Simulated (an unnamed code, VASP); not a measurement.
**One calculation of WS2, two programs**

File INCAR:

```
SYSTEM = WS2
ALGO     = Normal         ! electronic algorithm
EDIFF    = 1E-6           ! SCF threshold, eV
ENCUT    = 520            ! plane-wave cutoff, eV
GGA      = PE             ! functional
ISIF     = 2              ! what is computed and relaxed
ISMEAR   = 0              ! smearing method
ISPIN    = 2              ! spin polarisation
LASPH    = .TRUE.         ! aspherical terms in the spheres
LCHARG   = .FALSE.        ! write CHGCAR
LDAU     = .TRUE.         ! DFT+U
LDAUJ    = 0 0          
LDAUL    = 2 -1           ! shell
LDAUPRINT= 1            
LDAUTYPE = 2            
LDAUU    = 4 0            ! U, eV
LMAXMIX  = 4              ! l up to which the mixer works
LORBIT   = 11             ! projections on sites
LREAL    = .FALSE.        ! projectors in reciprocal space
LWAVE    = .FALSE.        ! write WAVECAR
MAGMOM   = 2 -2 0 0 0 0   ! initial moments
NBANDS   = 39             ! bands
NELM     = 150            ! most SCF steps
PREC     = Accurate       ! precision mode
SIGMA    = 0.05           ! smearing width, eV
```

KPOINTS

```
k-points
0
G
  7 7 2
  0 0 0
```

File POSCAR:

```
WS2
1.0
    3.1799994900      0.0000000000      0.0000000000
   -1.5899997400      2.7539603400      0.0000000000
    0.0000000000      0.0000000000     12.4999993200
W S
2 4
Direct
    0.3333333333      0.6666666667      0.2500000000
    0.6666666667      0.3333333333      0.7500000000
    0.3333333333      0.6666666667      0.6200000000
    0.6666666667      0.3333333333      0.1200000000
    0.3333333333      0.6666666667      0.8800000000
    0.6666666667      0.3333333333      0.3800000000
```

Input for the unnamed code:

```yaml
crystal:
  lattice:
    - [3.17999949, 0.0, 0.0]
    - [-1.58999974, 2.75396034, 0.0]
    - [0.0, 0.0, 12.49999932]
  atoms:
    - { symbol: W, position: [0.3333333333, 0.6666666667, 0.25], spin: 2.0 }
    - { symbol: W, position: [0.6666666667, 0.3333333333, 0.75], spin: -2.0 }
    - { symbol: S, position: [0.3333333333, 0.6666666667, 0.62] }
    - { symbol: S, position: [0.6666666667, 0.3333333333, 0.12] }
    - { symbol: S, position: [0.3333333333, 0.6666666667, 0.88] }
    - { symbol: S, position: [0.6666666667, 0.3333333333, 0.38] }
basis:
  ecutwfc: 420
  ecutrho_ratio: 4
kpoints:
  mp_grid: { grid: [7, 7, 2] }
hamiltonian:
  xc: pbe
  hubbard:
    sites: [{ site: 0, l: d, u_eff: 4.0 }, { site: 1, l: d, u_eff: 4.0 }]
scf:
  occupations: { method: gaussian, width: 0.05 }
  lower_state_search: "off"
  max_iter: 150
output:
  forces: true
  stress: true
  eigenvalues: true
  populations: true
  hubbard: { sites: [{ site: 0, l: d }, { site: 1, l: d }] }
magnetization:
  spin_polarized: true
```

Alike in both runs: task single point; functional PBE; k mesh 7 × 7 × 2; occupations gaussian, width 0.05 eV; collinear spin; Hubbard terms W d U = 4.0 eV.

|  | VASP | unnamed code |
| --- | --- | --- |
| version | VASP 6.6.1 | unnamed code |
| potentials or method | VASP PAW PBE potentials, release 64 (W_sv, S) | scalar-relativistic, plane waves, PAW |
| plane-wave cutoff (eV) | 520 | 420 |
| valence electrons in the cell | 52 | 52 |

The unnamed code gave:

| Item | Value |
| --- | --- |
| gap on the k mesh at the Fermi level (eV) | 1.22 |
| least direct gap on the mesh (eV) | 2.14 |
| pressure (GPa) | -3.3 |
| traceless stress, the component that is largest in VASP (GPa) | -3.52 |
| rms of the force components (eV/Å) | 0.490 |
| net moment per atom (μB) | 0.00 |

Question: What did VASP give for the same quantities?

Answer: gap on the k mesh at the Fermi level (eV): 1.11; least direct gap on the mesh (eV): 2.25; pressure (GPa): -0.6; traceless stress, the component that is largest in VASP (GPa): -3.05; rms of the force components (eV/Å): 0.334; net moment per atom (μB): 0.00.

The programs project onto different local orbitals, so the same U acts differently, and such runs can settle in different states. Atom by atom the forces differ by 0.156 eV/Å (rms over components). The unnamed code's warnings: seeded moment not kept.

Spin-orbit coupling is off throughout.

Cost of the runs:

|  | unnamed code | VASP |
| --- | --- | --- |
| wall time | 7.5 s | not given |
| run on | 4 threads | 1 core |
| processor | Arm Neoverse V1 | Intel Xeon Platinum 8259CL (Skylake/Cascade Lake) |
| launch command | `dft run input.yaml --threads 4 --pin off --max-ram 6144MiB --backend cpu --events-out ev --progress --plain --runs-dir out` | `mpirun -np 1 vasp_std > vasp.out` |

Each time is that of a single run on a host shared with other jobs, which can slow it. A time includes anything else that the run computed. The unnamed code was a development build.
